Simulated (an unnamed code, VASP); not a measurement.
Ga4As3P in VASP and in the unnamed code

POSCAR

```
Ga4As3P
1.0
    6.5793167118     -1.9852385558     -0.0017143402
    6.5793167118      1.9852385558     -0.0017143402
   -1.1980027241      0.0000000000      6.7654422102
P As Ga
1 3 4
Direct
   -0.0003193060     -0.0003193060     -0.0003347634
    0.5001899203      0.5001899203      0.5002460192
    0.7492823567      0.7492823567      0.2471277734
    0.2508406886      0.2508406886      0.7529543853
    0.4399528071      0.4399528071      0.8204434584
    0.9386652415      0.9386652415      0.3056574975
    0.1824511645      0.1824511645      0.0613241952
    0.6889371273      0.6889371273      0.5625814343
```

Contents of INCAR.step1:

```
SYSTEM = Ga4As3P
ALGO = Normal
EDIFF = 1E-5
ENCUT = 520
GGA = PE
ISIF = 2
ISMEAR = 0
KPAR = 4
LASPH = .TRUE.
LREAL = .FALSE.
LWAVE = .TRUE.
NBANDS = 46
NELM = 100
PREC = Accurate
SIGMA = 0.01
```

The input INCAR.step2:

```
SYSTEM = Ga4As3P
AEXX = 0.25
ALGO = Normal
EDIFF = 1E-6
ENCUT = 520
GGA = PE
ISIF = 2
ISMEAR = 0
ISTART = 1
KPAR = 4
LASPH = .TRUE.
LCHARG = .TRUE.
LHFCALC = .TRUE.
LREAL = .FALSE.
LVHAR = .TRUE.
LWAVE = .FALSE.
NBANDS = 46
NELM = 100
PREC = Accurate
PRECFOCK = Fast
SIGMA = 0.01
```

The input KPOINTS:

```
k-points
0
G
  4 4 2
  0 0 0
```

Input for the unnamed code:

```yaml
crystal:
  lattice:
    - [6.5793167118, -1.9852385558, -0.0017143402]
    - [6.5793167118, 1.9852385558, -0.0017143402]
    - [-1.1980027241, 0.0, 6.7654422102]
  atoms:
    - { symbol: P, position: [-0.000319306, -0.000319306, -0.0003347634] }
    - { symbol: As, position: [0.5001899203, 0.5001899203, 0.5002460192] }
    - { symbol: As, position: [0.7492823567, 0.7492823567, 0.2471277734] }
    - { symbol: As, position: [0.2508406886, 0.2508406886, 0.7529543853] }
    - { symbol: Ga, position: [0.4399528071, 0.4399528071, 0.8204434584] }
    - { symbol: Ga, position: [0.9386652415, 0.9386652415, 0.3056574975] }
    - { symbol: Ga, position: [0.1824511645, 0.1824511645, 0.0613241952] }
    - { symbol: Ga, position: [0.6889371273, 0.6889371273, 0.5625814343] }
kpoints:
  mp_grid: { grid: [4, 4, 2] }
  band_path:
    path:
      - [0.0, 0.0, 0.0]
      - [-0.2734775396, 0.2734775396, 0.0]
      - [-0.7265224604, -0.2734775396, 0.0]
      - [-0.5, -0.5, 0.0]
      - [-0.5, -0.5, 0.5]
      - [-0.7343740702, -0.2656259298, 0.5]
      - [-0.2656259298, 0.2656259298, 0.5]
      - [0.0, 0.0, 0.5]
      - [-0.5, 0.0, 0.5]
    npoints: 1
hamiltonian:
  xc: pbe0
scf:
  occupations: { method: fixed }
  n_extra_bands: 6
output:
  forces: true
  stress: true
  eigenvalues: true
```

Alike in both runs: task single point; functional PBE0; k mesh 4 × 4 × 2; no spin polarisation.

|  | VASP | unnamed code |
| --- | --- | --- |
| version | VASP 6.6.1 | unnamed code |
| potentials or method | VASP PAW PBE potentials, release 64 (P, As, Ga_d) | plane waves, PAW |
| plane-wave cutoff (eV) | 520 | 420 |
| occupations | gaussian, width 0.01 eV | fixed |
| valence electrons in the cell | 72 | 102 |

The unnamed code gave:

- gap on the k mesh at the Fermi level (eV): 2.30
- pressure (GPa): 0.4
- traceless stress, the component that is largest in VASP (GPa): 0.49
- rms of the force components (eV/Å): 0.017

Question: What did VASP give for the same quantities?

Answer: gap on the k mesh at the Fermi level (eV): 2.32; pressure (GPa): 0.2; traceless stress, the component that is largest in VASP (GPa): 0.50; rms of the force components (eV/Å): 0.017.

Atom by atom the forces differ by 0.001 eV/Å (rms over components). VASP's potentials hold 72 valence electrons a cell and the unnamed code's 102, so a difference there can come from the potentials and not from the codes. The unnamed code's warnings: stress exchange threshold loose, stress scf threshold loose.

The k mesh is coarse, so the values compare programs but aren't converged.

Run times:

|  | VASP | unnamed code |
| --- | --- | --- |
| wall time | not given | 170 s |
| run on | 4 cores (one MPI rank each) | 4 threads |
| processor | Intel Xeon Platinum 8488C (Sapphire Rapids) | Arm Neoverse V2 |
| launch command | `mpirun -np 4 vasp_std > vasp.out` | `dft run input.yaml --threads 4 --pin off --max-ram 6451MiB --backend cpu --events-out ev --progress --plain --runs-dir out` |

Each time is that of a single run on a shared host, so it is rough. A run may also have computed things that aren't shown. The unnamed code was a development build.
